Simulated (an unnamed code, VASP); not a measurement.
This is a calculation of NaF for VASP 6.6.1.

INCAR

```
SYSTEM = NaF
PREC = Accurate
ENCUT = 600
EDIFF = 1E-6
ISMEAR = -1
SIGMA = 0.05
LREAL = .FALSE.
LASPH = .TRUE.
NELM = 120
ALGO = Normal
ISIF = 2
LWAVE = .FALSE.
LCHARG = .FALSE.
GGA = PS
NBANDS = 14
GGA_COMPAT = .FALSE.
```

File KPOINTS:

```
Automatic mesh
0
G
  8 8 8
  0 0 0
```

Contents of POSCAR:

```
NaF
1.0
   -0.0464000000      2.3200000000      2.3200000000
    2.3200000000     -0.0464000000      2.3200000000
    2.2736000000      2.2736000000      0.0000000000
Na F
1 1
Direct
    0.0000000000      0.0000000000      0.0000000000
    0.5000000000      0.5000000000      0.5000000000
```

Potentials or basis: VASP PAW PBE potentials, release 64 (Na_pv, F).

Command:

```sh
$ cat potpaw_PBE.64/Na_pv/POTCAR potpaw_PBE.64/F/POTCAR > POTCAR
$ mpirun -np 1 vasp_std > vasp.out
```

Translate it to the unnamed code. Potentials there: unnamed-code PAW.

As run (the cutoff follows the program's own potentials):

Contents of input.yaml:

```yaml
crystal:
  lattice:
    - [-0.0464, 2.32, 2.32]
    - [2.32, -0.0464, 2.32]
    - [2.2736, 2.2736, 0.0]
  atoms:
    - { symbol: Na, position: [0.0, 0.0, 0.0] }
    - { symbol: F, position: [0.5, 0.5, 0.5] }
hamiltonian:
  xc: pbesol
  pseudopotentials: { kind: paw }
kpoints:
  mp_grid: { grid: [8, 8, 8] }
scf:
  occupations: { method: fermi_dirac, width: 0.05 }
output:
  forces: true
  stress: true
  eigenvalues: true
```

Potentials or basis: unnamed-code PAW.

Command:

```console
$ dft run input.yaml --threads 1 --pin off --max-ram 3584MiB --backend cpu --events-out ev --progress --plain --runs-dir out
```

Both were run:

|  | VASP | unnamed code | unnamed code less VASP |
| --- | --- | --- | --- |
| gap on the k mesh at the Fermi level (eV) | 6.08 | 6.10 | +0.019 |
| least direct gap on the mesh (eV) | 6.08 | 6.10 | +0.019 |
| pressure (GPa) | -0.5 | -0.3 | +0.17 |
| traceless stress, the component that is largest in VASP (GPa) | 1.08 | 1.09 | +0.007 |

VASP's potentials were made for PBE, not for PBEsol. VASP's potentials hold 14 valence electrons a cell and the unnamed code's 16, so a difference there can come from the potentials and not from the codes.

Run times:

- unnamed code: 1.1 s of wall time on 1 thread of an Intel Xeon at 2.3 GHz, started by `dft run input.yaml --threads 1 --pin off --max-ram 3584MiB --backend cpu --events-out ev --progress --plain --runs-dir out`.

Each time is that of a single run on a host shared with other jobs, which can slow it. A run may also have computed things that aren't shown. The unnamed code was a development build.
